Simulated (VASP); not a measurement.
Here is a VASP 6.6.1 calculation.

INCAR

```
SYSTEM = SiO2
ALGO = Normal
EDIFF = 1E-6
ENCUT = 520
GGA = PE
ISIF = 2
ISMEAR = 0
LASPH = .TRUE.
LCHARG = .TRUE.
LELF = .TRUE.
LREAL = Auto
LVHAR = .TRUE.
LWAVE = .FALSE.
NBANDS = 91
NELM = 60
PREC = Accurate
SIGMA = 0.01
```

KPOINTS

```
Automatic mesh
0
Gamma
  2 2 2
  0.5 0.5 0.5
```

File POSCAR:

```
SiO2
1.0
    2.5100214627      4.3474847016     -5.5094746217
    2.5100214628     -4.3474847015     -5.5094746217
   -5.0200429255      0.0000000000     -5.5094746217
Si O
9 18
Direct
    0.6823165715      0.1588417142      0.1588417142
    0.3489832382      0.8255083809      0.8255083809
    0.0156499048      0.4921750476      0.4921750476
    0.9366194920      0.4600943493      0.9366194920
    0.6032861587      0.1267610159      0.6032861587
    0.2699528254      0.7934276826      0.2699528254
    0.7143972698      0.7143972698      0.2378721271
    0.3810639365      0.3810639365      0.9045387937
    0.0477306031      0.0477306031      0.5712054604
    0.6252165250      0.2107569031      0.3694523168
    0.2918831917      0.8774235698      0.0361189835
    0.9585498584      0.5440902364      0.7027856501
    0.0996457920      0.2583412057      0.5141054139
    0.7663124587      0.9250078724      0.1807720806
    0.4329791253      0.5916745390      0.8474387472
    0.8138967612      0.0696609695      0.6552013475
    0.4805634279      0.7363276361      0.3218680142
    0.1472300946      0.4029943028      0.9885346809
    0.8215993617      0.5658351535      0.4071397398
    0.4882660284      0.2325018202      0.0738064065
    0.1549326951      0.8991684869      0.7404730731
    0.7880573757      0.6293619620      0.0438215840
    0.4547240424      0.2960286287      0.7104882506
    0.1213907091      0.9626952954      0.3771549173
    0.8515841843      0.2660438062      0.0102795980
    0.5182508509      0.9327104729      0.6769462646
    0.1849175176      0.5993771395      0.3436129313
```

Potentials or basis: VASP PAW PBE potentials, release 64 (Si, O).

Launch:

```bash
$ cat potpaw_PBE.64/Si/POTCAR potpaw_PBE.64/O/POTCAR > POTCAR
$ mpirun -np 1 vasp_std > vasp.out
```

Q: What does it give for the largest force?

A: 0.011 eV/Å.

Q: What does it give for the pressure?

A: 0.1 GPa.

Q: Predict the band gap on the k mesh.

A: 6.28 eV.

Forces in eV/Å, atoms in the order of the input:
```
Si   0.006  0.010  0.000
Si   0.006  0.010  0.000
Si   0.006  0.010  0.000
Si   0.006 -0.010  0.000
Si   0.006 -0.010  0.000
Si   0.006 -0.010  0.000
Si  -0.011  0.000  0.000
Si  -0.011  0.000  0.000
Si  -0.011  0.000  0.000
O   -0.001  0.008  0.003
O   -0.001  0.008  0.003
O   -0.001  0.008  0.003
O   -0.007 -0.005  0.003
O   -0.007 -0.005  0.003
O   -0.007 -0.005  0.003
O    0.007 -0.004  0.003
O    0.007 -0.004  0.003
O    0.007 -0.004  0.003
O    0.008  0.004 -0.003
O    0.008  0.004 -0.003
O    0.008  0.004 -0.003
O   -0.007  0.005 -0.003
O   -0.007  0.005 -0.003
O   -0.007  0.005 -0.003
O   -0.001 -0.009 -0.003
O   -0.001 -0.009 -0.003
O   -0.001 -0.009 -0.003
```

A k mesh can miss the band edges.

The PBE single point behind this (27 atoms in its input) took 2.3 min of wall time on one MPI rank of Intel Xeon 6975P-C. The host was shared with other jobs, which can slow a run.
